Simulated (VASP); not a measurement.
# InGaAs2 (P1) in VASP: single point with PBEsol

Aim: the single point of InGaAs2 with PBEsol.

Program: VASP 6.6.1. These are calculated values, not measurements. Logs are shortened: lines on timing, memory, paths and dates and some standing lists are left out, and cuts for length are marked.

**1. The cell of the first run**

The typed cell holds 4 atoms: a = 3.979 Å, b = 4.136 Å, c = 5.997 Å, α = 101.73°, β = 89.73°, γ = 97.07°.

**2. Single point, PBEsol (atoms moved at random and the cell strained at random)**

File INCAR:

```
SYSTEM = InGaAs2
ALGO = Normal ; EDIFF = 1E-6
ENCUT = 500 ; GGA = PS
GGA_COMPAT = .FALSE. ; ISIF = 2
ISMEAR = 0 ; LASPH = .TRUE.
LCHARG = .TRUE. ; LELF = .TRUE.
LREAL = .FALSE. ; LVHAR = .TRUE.
LWAVE = .FALSE. ; NBANDS = 26
NELM = 120 ; PREC = Accurate
SIGMA = 0.15
```

File KPOINTS:

```
k-points
0
G
  8 8 6
  0 0 0
```

File POSCAR:

```
InGaAs2
1.0
    3.9706874561     -0.2511099470     -0.0033157226
   -0.2511099470      4.1062996188     -0.4268434309
   -0.0047238103     -0.6081110029      5.9663190835
In Ga As
1 1 2
Direct
    0.0416220875      0.0230441112      0.4940753205
    0.4913652096      0.5465027891     -0.0122607422
    0.4623922241     -0.0607139423      0.7781431173
    0.0046204788      0.4911670420      0.2400423045
```

Potentials or basis: VASP PAW PBE potentials, release 64 (In_d, Ga_d, As).

The run is started by

```sh
$ cat potpaw_PBE.64/In_d/POTCAR potpaw_PBE.64/Ga_d/POTCAR potpaw_PBE.64/As/POTCAR > POTCAR
$ mpirun -np 1 vasp_std > vasp.out
```

OUTCAR:

```text
SYSTEM = InGaAs2
   EDIFF = 1E-6
   ENCUT = 500
   GGA = PS
   ISIF = 2
   ISMEAR = 0
   LASPH = .TRUE.
   LREAL = .FALSE.
   NELM = 120
   PREC = Accurate

 ion  position               nearest neighbor table
   1  0.042  0.023  0.494-   4 2.40   3 2.50   4 2.71   3 2.89
   2  0.491  0.547  0.988-   3 2.26   4 2.47   3 2.56   4 2.61
   3  0.462  0.939  0.778-   2 2.26   1 2.50   2 2.56   1 2.89
   4  0.005  0.491  0.240-   1 2.40   2 2.47   2 2.61   1 2.71

  LATTYP: Found a triclinic cell.
 ALAT       =     4.1360546514
 B/A-ratio  =     1.4499884373
 C/A-ratio  =     0.9619363046
 COS(alpha) =     0.0047845718
 COS(beta)  =     0.1231661292
 COS(gamma) =     0.2032900187

  Lattice vectors:

 A1 = (  -0.2511099470,   4.1062996188,  -0.4268434309)
 A2 = (   0.0047238103,   0.6081110029,  -5.9663190835)
 A3 = (  -3.9706874561,   0.2511099470,   0.0033157226)

Analysis of symmetry for initial positions (statically):
=====================================================================
 Subroutine PRICEL returns:
 Original cell was already a primitive cell.

 Routine SETGRP: Setting up the symmetry group for a
 triclinic supercell.

 Subroutine GETGRP returns: Found  1 space group operations
 (whereof  1 operations were pure point group operations)
 out of a pool of  2 trial point group operations.

The static configuration has the point symmetry C_1 .

Analysis of symmetry for dynamics (positions and initial velocities):
=====================================================================
 Subroutine PRICEL returns:
 Original cell was already a primitive cell.

 Routine SETGRP: Setting up the symmetry group for a
 triclinic supercell.

 Subroutine GETGRP returns: Found  1 space group operations
 (whereof  1 operations were pure point group operations)
 out of a pool of  2 trial point group operations.

The dynamic configuration has the point symmetry C_1 .

 Subroutine INISYM returns: Found  1 space group operations
 (whereof  1 operations are pure point group operations),
 and found     1 'primitive' translations

----------------------------------------------------------------------------------------

                                     Primitive cell

  volume of cell :      95.8719

  direct lattice vectors                    reciprocal lattice vectors
     3.970687456 -0.251109947 -0.003315723     0.252836662  0.015648159  0.001795105
    -0.251109947  4.106299619 -0.426843431     0.015648159  0.247104502  0.025198264
    -0.004723810 -0.608111003  5.966319084     0.001260015  0.017687089  0.169411265

  length of vectors
     3.978621127  4.136054651  5.997231421     0.253326794  0.248878389  0.170336718

  position of ions in fractional coordinates (direct lattice)
     0.041622088  0.023044111  0.494075321
     0.491365210  0.546502789  0.987739258
     0.462392224  0.939286058  0.778143117
     0.004620479  0.491167042  0.240042305

  ion indices of the primitive-cell ions
   primitive index   ion index
                 1           1
                 2           2
                 3           3
                 4           4

----------------------------------------------------------------------------------------

 KPOINTS: k-points

Automatic generation of k-mesh.
 Grid dimensions read from file:
 generate k-points for:    8    8    6

 Generating k-lattice:

  Cartesian coordinates                     Fractional coordinates (reciprocal lattice)
     0.031604583  0.001956020  0.000224388     0.125000000 -0.000000000  0.000000000
     0.001956020  0.030888063  0.003149783    -0.000000000  0.125000000  0.000000000
     0.000210002  0.002947848  0.028235211     0.000000000  0.000000000  0.166666667

  Length of vectors
     0.031665849  0.031109799  0.028389453

  Shift w.r.t. Gamma in fractional coordinates (k-lattice)
     0.000000000  0.000000000  0.000000000

 Subroutine IBZKPT returns following result:
 ===========================================

 Found    196 irreducible k-points:

 Following reciprocal coordinates:
            Coordinates               Weight
  0.000000  0.000000  0.000000      1.000000
  0.125000 -0.000000  0.000000      2.000000
  0.250000 -0.000000  0.000000      2.000000
  0.375000 -0.000000  0.000000      2.000000
  0.500000 -0.000000  0.000000      1.000000
 -0.000000  0.125000  0.000000      2.000000
[... 16 lines left out ...]
  0.125000  0.375000  0.000000      2.000000
  0.250000  0.375000  0.000000      2.000000
 [... further k-points ...]
   k-points           NKPTS =    196   k-points in BZ     NKDIM =    196   number of bands    NBANDS=     26
   number of dos      NEDOS =    301   number of ions     NIONS =      4
   total plane-waves  NPLWV =  43200
   dimension x,y,z NGX =    30 NGY =   30 NGZ =   48
   dimension x,y,z NGXF=    60 NGYF=   60 NGZF=   96
   ions per type =               1   1   2
   NGX,Y,Z   is equivalent  to a cutoff of  12.54, 12.06, 13.31 a.u.
   NGXF,Y,Z  is equivalent  to a cutoff of  25.07, 24.12, 26.61 a.u.
 SYSTEM =  InGaAs2
   PREC   = accura    normal or accurate (medium, high low for compatibility)
   ISTART =      0    job   : 0-new  1-cont  2-samecut
   ICHARG =      2    charge: 1-file 2-atom 10-const
   ISPIN  =      1    spin polarized calculation?
   LNONCOLLINEAR =      F non collinear calculations
   LSORBIT =      F    spin-orbit coupling
   LASPH  =      T    aspherical Exc in radial PAW
   ENCUT  =  500.0 eV  36.75 Ry    6.06 a.u.   7.25  7.54 10.93*2*pi/ulx,y,z
   NELM   =    120;   NELMIN=  2; NELMDL= -5     # of ELM steps
   EDIFF  = 0.1E-05   stopping-criterion for ELM
   LREAL  =      F    real-space projection
   EDIFFG = 0.1E-04   stopping-criterion for IOM
   NSW    =      0    number of steps for IOM
   IBRION =     -1    ionic relax: 0-MD 1-quasi-New 2-CG
   NFREE  =      0    steps in history (QN), initial steepest desc. (CG)
   ISIF   =      2    stress and relaxation
   ISYM   =      2    0-nonsym 1-usesym 2-fastsym
   POTIM  = 0.5000    time-step for ionic-motion
   TEBEG  =    0.0;   TEEND  =   0.0 temperature during run
   PSTRESS=    0.0 pullay stress
   NELECT =      36.0000    total number of electrons
   NUPDOWN=      -1.0000    fix difference up-down
   EMIN   =  10.00;   EMAX   =-10.00  energy-range for DOS
   EFERMI =   0.00;   METHOD = LEGACY
   ISMEAR =     0;   SIGMA  =   0.15  broadening in eV -4-tet -1-fermi 0-gaus
   EFERMI_NEDOS =   21; number of points for ismear=-14 and -15
   IALGO  =     38    algorithm
   IMIX   =      4    mixing-type and parameters
     AMIX     =   0.40;   BMIX     =  1.00
     AMIX_MAG =   1.60;   BMIX_MAG =  1.00
  volume/ion in A,a.u.               =      23.97       161.74
  Fermi-wavevector in a.u.,A,eV,Ry     =   1.181078  2.231914 18.979383  1.394945
  Thomas-Fermi vector in A             =   2.317358
   LORBIT       =      0    0 simple, 1 ext, 2 COOP (PROOUT), +10 PAW based schemes
   GGA     = PS    functional components
   LHFCALC =     F    Hartree Fock is set to
   AEXX    =    0.0000 exact exchange contribution
   IVDW    =     0    specifies the selected vdW correction
   LEPSILON=     F    determine dielectric tensor
   LRPA    =     F    only Hartree local field effects (RPA)
 non-spin polarized calculation
 Gauss-broadening in eV      SIGMA  =   0.15
  energy-cutoff  :      500.00
  volume of cell :       95.87
 maximum number of plane-waves:      2452
 NGX is ok and might be reduce to    30
   NGX = 15   NGY = 15   NGZ = 21

 number of electron      36.0000008 magnetization

 Free energy of the ion-electron system (eV)
  ---------------------------------------------------
  ext. energy  EPLUGINS =         0.00000000
  ---------------------------------------------------
  free energy    TOTEN  =       -16.10372218 eV

  energy without entropy =      -16.09410848  energy(sigma->0) =      -16.09891533

 E-fermi :   4.8128     XC(G=0):  -9.7905

 val. band max:        4.8014834072   @ k =  -0.0000   0.2500   0.3333
 cond. band min:       4.8178544253   @ k =   0.0000   0.5000   0.3333
 fundamental gap:      0.0163710181
 Fermi energy:         4.8127755250

 k-point     1 :       0.0000    0.0000    0.0000
  band No.  band energies     occupation
      1     -10.4487      2.00000
      2     -10.3539      2.00000
      3     -10.3145      2.00000
      4     -10.2862      2.00000
      5     -10.2551      2.00000
      6     -10.1514      2.00000
[... 18 lines left out ...]
     25      11.7721      0.00000
     26      12.3590      0.00000

 k-point     2 :       0.1250   -0.0000    0.0000
  band No.  band energies     occupation
      1     -10.4475      2.00000
      2     -10.3550      2.00000
      3     -10.3194      2.00000
      4     -10.2838      2.00000
      5     -10.2561      2.00000
      6     -10.1452      2.00000
[... 18 lines left out ...]
     25      10.9881      0.00000
     26      12.6280      0.00000

 k-point     3 :       0.2500   -0.0000    0.0000
  band No.  band energies     occupation
      1     -10.4448      2.00000
      2     -10.3609      2.00000
      3     -10.3268      2.00000
      4     -10.2784      2.00000
      5     -10.2583      2.00000
      6     -10.1315      2.00000
[... 18 lines left out ...]
     25      10.9330      0.00000
     26      12.2561      0.00000

 k-point     4 :       0.3750   -0.0000    0.0000
  band No.  band energies     occupation
      1     -10.4426      2.00000
      2     -10.3707      2.00000
      3     -10.3289      2.00000
      4     -10.2737      2.00000
      5     -10.2598      2.00000
      6     -10.1194      2.00000
[... 18 lines left out ...]
     25      11.5943      0.00000
     26      12.7161      0.00000
[... 496 lines left out ...]
      1     -10.4494      2.00000
      2     -10.3530      2.00000
      3     -10.3107      2.00000
      4     -10.2817      2.00000
      5     -10.2602      2.00000
      6     -10.1871      2.00000
[... 18 lines left out ...]
     25      11.0240      0.00000
     26      11.8950      0.00000

 k-point    23 :       0.1250    0.3750    0.0000
  band No.  band energies     occupation
      1     -10.4501      2.00000
      2     -10.3595      2.00000
      3     -10.3108      2.00000
      4     -10.2804      2.00000
      5     -10.2620      2.00000
      6     -10.1776      2.00000
[... 18 lines left out ...]
     25      11.6262      0.00000
     26      11.9672      0.00000

 k-point    24 :       0.2500    0.3750    0.0000
  band No.  band energies     occupation
      1     -10.4532      2.00000
      2     -10.3769      2.00000
      3     -10.3078      2.00000
      4     -10.2775      2.00000
      5     -10.2660      2.00000
      6     -10.1555      2.00000
[... 18 lines left out ...]
     25      11.9416      0.00000
     26      12.3766      0.00000

 [... further k-points ...]

------------------------ aborting loop because EDIFF is reached ----------------------------------------

  FORCE on cell =-STRESS in cart. coord.  units (eV):
  Direction    XX          YY          ZZ          XY          YZ          ZX
  --------------------------------------------------------------------------------------
  -------------------------------------------------------------------------------------
  Total        1.3815579      3.4858838      3.7789216      0.0935823      3.6267208      2.3781900
  in kB       23.0881121     58.2548716     63.1520176      1.5639145     60.6084914     39.7434801
  external PRESSURE =      48.1650005 kB  Pullay stress =       0.0000000 kB

 VOLUME and BASIS-vectors are now :
 -----------------------------------------------------------------------------
  energy-cutoff  :      500.00
  volume of cell :       95.87
      direct lattice vectors                 reciprocal lattice vectors
     3.970687456 -0.251109947 -0.003315723     0.252836662  0.015648159  0.001795105
    -0.251109947  4.106299619 -0.426843431     0.015648159  0.247104502  0.025198264
    -0.004723810 -0.608111003  5.966319084     0.001260015  0.017687089  0.169411265

 POSITION                                       TOTAL-FORCE (eV/Angst)
 -----------------------------------------------------------------------------------
      0.15715     -0.21628      2.93784        -1.398577      1.543559      0.741758
      1.80916      1.52006      5.65827         0.414175     -2.152954      1.514172
      1.59648      3.26768      4.24019         1.389151      1.922340     -0.835816
     -0.10612      1.86975      1.22250        -0.404749     -1.312945     -1.420114
 -----------------------------------------------------------------------------------
    total drift:                               -0.000382      0.000466      0.000005

  FREE ENERGIE OF THE ION-ELECTRON SYSTEM (eV)
  ---------------------------------------------------
  free  energy   TOTEN  =       -16.1037221838 eV

  energy  without entropy=      -16.0941084758  energy(sigma->0) =      -16.09891533
```

Wall time 6.1 min (1 thread of Oxide Virtual Turin-like, shared host); peak memory 0.52 GiB.

Results:

* Free energy: -16.1037 eV
* Pressure: 4.8 GPa
* Largest force: 2.664 eV/Å
* Band gap on the k mesh: zero (bands 18 and 19 overlap by 0.73 eV)

Forces in eV/Å, atoms in the order of the input:
```
In  -1.399  1.544  0.742
Ga   0.414 -2.153  1.514
As   1.389  1.922 -0.836
As  -0.405 -1.313 -1.420
```

Caveat: the cell differs from its parent crystal (atoms moved at random and the cell strained at random); the cell stands under pressure; semilocal functionals underestimate gaps, and a narrow one can read as zero; the PAW data sets were made with another functional, which shifts forces and pressure a little; spin-orbit coupling is left out, which moves the levels of the heavy elements.
